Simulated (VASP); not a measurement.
# MnInSe2I (C2/m) in VASP: single point with PBE

Aim: the single point of MnInSe2I with PBE.

All numbers are computed with VASP 6.6.1; they aren't measurements. Logs are shortened: lines on timing, memory, paths and dates and some standing lists are left out, and cuts for length are marked.

**1. The cell of the first run**

The structure is monoclinic, space group C2/m (No. 12). The conventional cell has a = 13.173 Å, b = 3.992 Å, c = 9.994 Å, α = 90.00°, β = 91.27°, γ = 90.00°. I (site symmetry m) has 2 Mn at 2.81 Å and 6 Se at 3.68 to 4.25 Å and 3 In at 3.76 to 4.01 Å and 5 I at 3.88 to 3.99 Å within 4.3 Å. Within 3.4 Å of In (site symmetry m) lie 5 Se at 2.57 to 3.12 Å. Se (site symmetry m) has 2 Mn at 2.63 to 2.74 Å and 2 In at 2.70 Å within 3.5 Å. Se (site symmetry m) has 3 In at 2.57 to 3.12 Å and 2 Mn at 2.75 Å within 3.4 Å. Within 3.5 Å of Mn (site symmetry 2/m) lie 6 Se at 2.63 to 2.75 Å. Mn (site symmetry 2/m) has 2 Se at 2.74 Å and 4 I at 2.81 Å within 3.6 Å.

**2. Single point, PBE**

Contents of INCAR:

```
  PREC = Accurate
  ENCUT = 520
  EDIFF = 1E-6
  ISMEAR = -1
  SIGMA = 0.1
  LREAL = False
  LASPH = True
  NELM = 60
  ALGO = Normal
  ISIF = 2
  LWAVE = False
  LCHARG = True
  GGA = PE
  LELF = True
  LVHAR = True
  NBANDS = 56
```

Contents of KPOINTS:

```
Automatic mesh
0
Gamma
  7 7 3
```

Contents of POSCAR:

```
MnInSe2I
1.0
    0.0000000000      3.9916290000      0.0000000000
    6.5864490000     -1.9958140000      0.0000000000
    0.2215130000      0.0000000000     -9.9917020000
I In Se Mn
2 2 4 2
Direct
    0.3633600000      0.7267200000      0.9229000000
    0.6366400000      0.2732800000      0.0771000000
    0.2938500000      0.5877000000      0.3152400000
    0.7061500000      0.4123000000      0.6847600000
    0.0744200000      0.1488400000      0.7419900000
    0.9255800000      0.8511600000      0.2580100000
    0.3611000000      0.7222000000      0.5547700000
    0.6389000000      0.2778000000      0.4452300000
    0.0000000000      0.0000000000      0.5000000000
    0.0000000000      0.0000000000      0.0000000000
```

Potentials or basis: VASP PAW PBE potentials, release 64 (I, In_d, Se, Mn_pv).

Command:

```bash
$ cat potpaw_PBE.64/I/POTCAR potpaw_PBE.64/In_d/POTCAR potpaw_PBE.64/Se/POTCAR potpaw_PBE.64/Mn_pv/POTCAR > POTCAR
$ mpirun -np 1 vasp_std > vasp.out
```

OUTCAR:

```text
PREC = Accurate
   ENCUT = 520
   EDIFF = 1E-6
   ISMEAR = -1
   LREAL = False
   LASPH = True
   NELM = 60
   ISIF = 2
   GGA = PE

 ion  position               nearest neighbor table
   1  0.363  0.727  0.923-  10 2.81  10 2.81   4 3.76   4 3.76
   2  0.637  0.273  0.077-  10 2.81  10 2.81   3 3.76   3 3.76
   3  0.294  0.588  0.315-   7 2.57   6 2.70   6 2.70   8 3.12   8 3.12   2 3.76   2 3.76
   4  0.706  0.412  0.685-   8 2.57   5 2.70   5 2.70   7 3.12   7 3.12   1 3.76   1 3.76
   5  0.074  0.149  0.742-   9 2.63   4 2.70   4 2.70  10 2.74
   6  0.926  0.851  0.258-   9 2.63   3 2.70   3 2.70  10 2.74
   7  0.361  0.722  0.555-   3 2.57   9 2.75   9 2.75   4 3.12   4 3.12
   8  0.639  0.278  0.445-   4 2.57   9 2.75   9 2.75   3 3.12   3 3.12
   9  0.000  0.000  0.500-   5 2.63   6 2.63   7 2.75   8 2.75   8 2.75   7 2.75
  10  0.000  0.000  0.000-   5 2.74   6 2.74   1 2.81   2 2.81   2 2.81   1 2.81

  LATTYP: Found a base centered monoclinic cell.
 ALAT       =    13.1728980000
 B/A-ratio  =     0.3030182880
 C/A-ratio  =     0.7586908466
 COS(beta)  =    -0.0221642503

  Lattice vectors:

 A1 = (  -6.5864490000,  -1.9958150000,   0.0000000000)
 A2 = (  -6.5864490000,   1.9958140000,   0.0000000000)
 A3 = (   0.2215130000,   0.0000000000,  -9.9917020000)

Analysis of symmetry for initial positions (statically):
=====================================================================
 Subroutine PRICEL returns:
 Original cell was already a primitive cell.

 Routine SETGRP: Setting up the symmetry group for a
 base centered monoclinic supercell.

 Subroutine GETGRP returns: Found  4 space group operations
 (whereof  4 operations were pure point group operations)
 out of a pool of  4 trial point group operations.

The static configuration has the point symmetry C_2h.

Analysis of symmetry for dynamics (positions and initial velocities):
=====================================================================
 Subroutine PRICEL returns:
 Original cell was already a primitive cell.

 Routine SETGRP: Setting up the symmetry group for a
 base centered monoclinic supercell.

 Subroutine GETGRP returns: Found  4 space group operations
 (whereof  4 operations were pure point group operations)
 out of a pool of  4 trial point group operations.

The dynamic configuration has the point symmetry C_2h.

 Subroutine INISYM returns: Found  4 space group operations
 (whereof  4 operations are pure point group operations),
 and found     1 'primitive' translations

----------------------------------------------------------------------------------------

                                     Primitive cell

  volume of cell :     262.6884

  direct lattice vectors                    reciprocal lattice vectors
     0.000000000  3.991629000  0.000000000     0.075913421  0.250524285  0.001682977
     6.586449000 -1.995814000  0.000000000     0.151826880  0.000000000  0.003365956
     0.221513000  0.000000000 -9.991702000     0.000000000  0.000000000 -0.100083049

  length of vectors
     3.991629000  6.882193252  9.994157136     0.261778718  0.151864186  0.100083049

  position of ions in fractional coordinates (direct lattice)
     0.363360000  0.726720000  0.922900000
     0.636640000  0.273280000  0.077100000
     0.293850000  0.587700000  0.315240000
     0.706150000  0.412300000  0.684760000
     0.074420000  0.148840000  0.741990000
     0.925580000  0.851160000  0.258010000
     0.361100000  0.722200000  0.554770000
     0.638900000  0.277800000  0.445230000
     1.000000000  1.000000000  0.500000000
     0.000000000  0.000000000  0.000000000

  ion indices of the primitive-cell ions
   primitive index   ion index
                 1           1
                 2           2
                 3           3
                 4           4
                 5           5
                 6           6
                 7           7
                 8           8
                 9           9
                10          10

----------------------------------------------------------------------------------------

 KPOINTS: Automatic mesh

Automatic generation of k-mesh.
 Grid dimensions read from file:
 generate k-points for:    7    7    3

 Generating k-lattice:

  Cartesian coordinates                     Fractional coordinates (reciprocal lattice)
     0.010844774  0.035789184  0.000240425     0.142857143  0.000000000 -0.000000000
     0.021689554  0.000000000  0.000480851     0.000000000  0.142857143  0.000000000
     0.000000000  0.000000000 -0.033361016     0.000000000  0.000000000  0.333333333

  Length of vectors
     0.037396960  0.021694884  0.033361016

  Shift w.r.t. Gamma in fractional coordinates (k-lattice)
     0.000000000  0.000000000  0.000000000

 Subroutine IBZKPT returns following result:
 ===========================================

 Found     44 irreducible k-points:

 Following reciprocal coordinates:
            Coordinates               Weight
  0.000000  0.000000  0.000000      1.000000
  0.142857  0.000000 -0.000000      4.000000
  0.285714 -0.000000  0.000000      4.000000
  0.428571 -0.000000 -0.000000      4.000000
  0.000000  0.142857 -0.000000      2.000000
  0.142857  0.142857 -0.000000      4.000000
[... 16 lines left out ...]
 -0.142857  0.000000  0.333333      4.000000
  0.000000  0.142857  0.333333      2.000000
 [... further k-points ...]
   k-points           NKPTS =     44   k-points in BZ     NKDIM =     44   number of bands    NBANDS=     56
   number of dos      NEDOS =    301   number of ions     NIONS =     10
   total plane-waves  NPLWV = 129600
   dimension x,y,z NGX =    30 NGY =   54 NGZ =   80
   dimension x,y,z NGXF=    60 NGYF=  108 NGZF=  160
   ions per type =               2   2   4   2
   NGX,Y,Z   is equivalent  to a cutoff of  12.49, 13.04, 13.31 a.u.
   NGXF,Y,Z  is equivalent  to a cutoff of  24.99, 26.09, 26.61 a.u.
 SYSTEM =  unknown system
   PREC   = accura    normal or accurate (medium, high low for compatibility)
   ISTART =      0    job   : 0-new  1-cont  2-samecut
   ICHARG =      2    charge: 1-file 2-atom 10-const
   ISPIN  =      1    spin polarized calculation?
   LNONCOLLINEAR =      F non collinear calculations
   LSORBIT =      F    spin-orbit coupling
   LASPH  =      T    aspherical Exc in radial PAW
   ENCUT  =  520.0 eV  38.22 Ry    6.18 a.u.   7.42 12.80 18.58*2*pi/ulx,y,z
   NELM   =     60;   NELMIN=  2; NELMDL= -5     # of ELM steps
   EDIFF  = 0.1E-05   stopping-criterion for ELM
   LREAL  =      F    real-space projection
   EDIFFG = 0.1E-04   stopping-criterion for IOM
   NSW    =      0    number of steps for IOM
   IBRION =     -1    ionic relax: 0-MD 1-quasi-New 2-CG
   NFREE  =      0    steps in history (QN), initial steepest desc. (CG)
   ISIF   =      2    stress and relaxation
   ISYM   =      2    0-nonsym 1-usesym 2-fastsym
   POTIM  = 0.5000    time-step for ionic-motion
   TEBEG  =    0.0;   TEEND  =   0.0 temperature during run
   PSTRESS=    0.0 pullay stress
   NELECT =      90.0000    total number of electrons
   NUPDOWN=      -1.0000    fix difference up-down
   EMIN   =  10.00;   EMAX   =-10.00  energy-range for DOS
   EFERMI =   0.00;   METHOD = LEGACY
   ISMEAR =    -1;   SIGMA  =   0.10  broadening in eV -4-tet -1-fermi 0-gaus
   EFERMI_NEDOS =   21; number of points for ismear=-14 and -15
   IALGO  =     38    algorithm
   IMIX   =      4    mixing-type and parameters
     AMIX     =   0.40;   BMIX     =  1.00
     AMIX_MAG =   1.60;   BMIX_MAG =  1.00
  volume/ion in A,a.u.               =      26.27       177.27
  Fermi-wavevector in a.u.,A,eV,Ry     =   1.145536  2.164749 17.854277  1.312252
  Thomas-Fermi vector in A             =   2.282224
   LORBIT       =      0    0 simple, 1 ext, 2 COOP (PROOUT), +10 PAW based schemes
   GGA     = PE    functional components
   LHFCALC =     F    Hartree Fock is set to
   AEXX    =    0.0000 exact exchange contribution
   IVDW    =     0    specifies the selected vdW correction
   LEPSILON=     F    determine dielectric tensor
   LRPA    =     F    only Hartree local field effects (RPA)
 non-spin polarized calculation
  energy-cutoff  :      520.00
  volume of cell :      262.69
 maximum number of plane-waves:      7106
 NGX is ok and might be reduce to    30
   NGX = 15   NGY = 25   NGZ = 37

 number of electron      90.0000004 magnetization

 Free energy of the ion-electron system (eV)
  ---------------------------------------------------
  ext. energy  EPLUGINS =         0.00000000
  ---------------------------------------------------
  free energy    TOTEN  =       -40.13181110 eV

  energy without entropy =      -39.63167166  energy(sigma->0) =      -39.88174138

 E-fermi :   4.6653     XC(G=0):  -9.5297

 val. band max:        4.6639406234   @ k =  -0.2857   0.0000   0.3333
 cond. band min:       4.6688695109   @ k =   0.0000   0.0000   0.0000
 fundamental gap:      0.0049288875
 Fermi energy:         4.6652966607

 k-point     1 :       0.0000    0.0000    0.0000
  band No.  band energies     occupation
      1     -43.1462      2.00000
      2     -43.1156      2.00000
      3     -43.0774      2.00000
      4     -43.0454      2.00000
      5     -43.0418      2.00000
      6     -43.0152      2.00000
[... 48 lines left out ...]
     55       8.9421      0.00000
     56       9.7407      0.00000

 k-point     2 :       0.1429    0.0000   -0.0000
  band No.  band energies     occupation
      1     -43.1465      2.00000
      2     -43.1156      2.00000
      3     -43.0774      2.00000
      4     -43.0454      2.00000
      5     -43.0421      2.00000
      6     -43.0152      2.00000
[... 48 lines left out ...]
     55       8.9374      0.00000
     56       9.2386      0.00000

 k-point     3 :       0.2857   -0.0000    0.0000
  band No.  band energies     occupation
      1     -43.1472      2.00000
      2     -43.1155      2.00000
      3     -43.0773      2.00000
      4     -43.0453      2.00000
      5     -43.0429      2.00000
      6     -43.0150      2.00000
[... 1172 lines left out ...]
 k-point    23 :      -0.1429    0.0000    0.3333
  band No.  band energies     occupation
      1     -43.1465      2.00000
      2     -43.1156      2.00000
      3     -43.0774      2.00000
      4     -43.0454      2.00000
      5     -43.0421      2.00000
      6     -43.0151      2.00000
[... 48 lines left out ...]
     55       9.0093      0.00000
     56       9.1525      0.00000

 k-point    24 :       0.0000    0.1429    0.3333
  band No.  band energies     occupation
      1     -43.1462      2.00000
      2     -43.1156      2.00000
      3     -43.0774      2.00000
      4     -43.0454      2.00000
      5     -43.0418      2.00000
      6     -43.0152      2.00000
[... 48 lines left out ...]
     55       8.4635      0.00000
     56       9.2619      0.00000

 [... further k-points ...]

------------------------ aborting loop because EDIFF is reached ----------------------------------------

  FORCE on cell =-STRESS in cart. coord.  units (eV):
  Direction    XX          YY          ZZ          XY          YZ          ZX
  --------------------------------------------------------------------------------------
  -------------------------------------------------------------------------------------
  Total       -7.6161956     -7.8019453     -4.8653583     -0.0000006     -0.0000000     -0.2849930
  in kB      -46.4523509    -47.5852668    -29.6745698     -0.0000035     -0.0000002     -1.7382165
  external PRESSURE =     -41.2373958 kB  Pullay stress =       0.0000000 kB

 VOLUME and BASIS-vectors are now :
 -----------------------------------------------------------------------------
  energy-cutoff  :      520.00
  volume of cell :      262.69
      direct lattice vectors                 reciprocal lattice vectors
     0.000000000  3.991629000  0.000000000     0.075913421  0.250524285  0.001682977
     6.586449000 -1.995814000  0.000000000     0.151826880  0.000000000  0.003365956
     0.221513000  0.000000000 -9.991702000     0.000000000  0.000000000 -0.100083049

 POSITION                                       TOTAL-FORCE (eV/Angst)
 -----------------------------------------------------------------------------------
      4.99094      0.00000     -9.22134         1.062911      0.000000     -0.706008
      1.81702      1.99581     -0.77036        -1.062911     -0.000000      0.706008
      3.94069      0.00000     -3.14978        -0.380908     -0.000000      0.537455
      2.86728      1.99581     -6.84192         0.380908      0.000000     -0.537455
      1.14469      0.00000     -7.41374        -0.807211     -0.000000     -0.384293
      5.66327      1.99581     -2.57796         0.807211      0.000000      0.384293
      4.87962      0.00000     -5.54310         1.679607      0.000000     -0.792797
      1.92834      1.99581     -4.44861        -1.679607     -0.000000      0.792797
      0.11076      0.00000     -4.99585        -0.000000      0.000000      0.000000
      0.00000      0.00000      0.00000        -0.000000     -0.000000      0.000000
 -----------------------------------------------------------------------------------
    total drift:                                0.000000     -0.000000      0.000000

  FREE ENERGIE OF THE ION-ELECTRON SYSTEM (eV)
  ---------------------------------------------------
  free  energy   TOTEN  =       -40.1318111040 eV

  energy  without entropy=      -39.6316716594  energy(sigma->0) =      -39.88174138
```

It took 12 min on 1 thread of Intel Xeon Platinum 8559C (Emerald Rapids), shared host; peak memory 0.75 GiB.

What came out:

| Item | Value |
| --- | --- |
| Free energy | -40.1318 eV |
| Pressure | -4.1 GPa |
| Largest force | 1.857 eV/Å |
| Band gap on the k mesh | zero (bands 45 and 46 overlap by 0.14 eV) |

Forces on the atoms (eV/Å):
```
I    1.063  0.000 -0.706
I   -1.063  0.000  0.706
In  -0.381  0.000  0.537
In   0.381  0.000 -0.537
Se  -0.807  0.000 -0.384
Se   0.807  0.000  0.384
Se   1.680  0.000 -0.793
Se  -1.680  0.000  0.793
Mn   0.000  0.000  0.000
Mn   0.000  0.000  0.000
```

Levels at points of the mesh, in eV from the Fermi level:
```csv
k point,band 41,band 42,band 43,band 44,band 45,band 46,band 47,band 48,band 49,band 50
"(0.00, 0.00, 0.00)",-0.59,-0.47,-0.34,-0.25,0.00,0.12,0.16,0.67,0.73,0.88
```

Caveat: the cell stands under tension; spin-orbit coupling is left out, which moves the levels of the heavy elements; the run has no spin polarisation; semilocal functionals often make such compounds metallic where correlation or magnetic order opens a gap, which also shifts bond lengths; forces of over 1 eV/Å act on the atoms, so gaps and moduli don't describe the material at rest. Spin polarisation is off, so any magnetic state and its effect on volume and gap are missing.
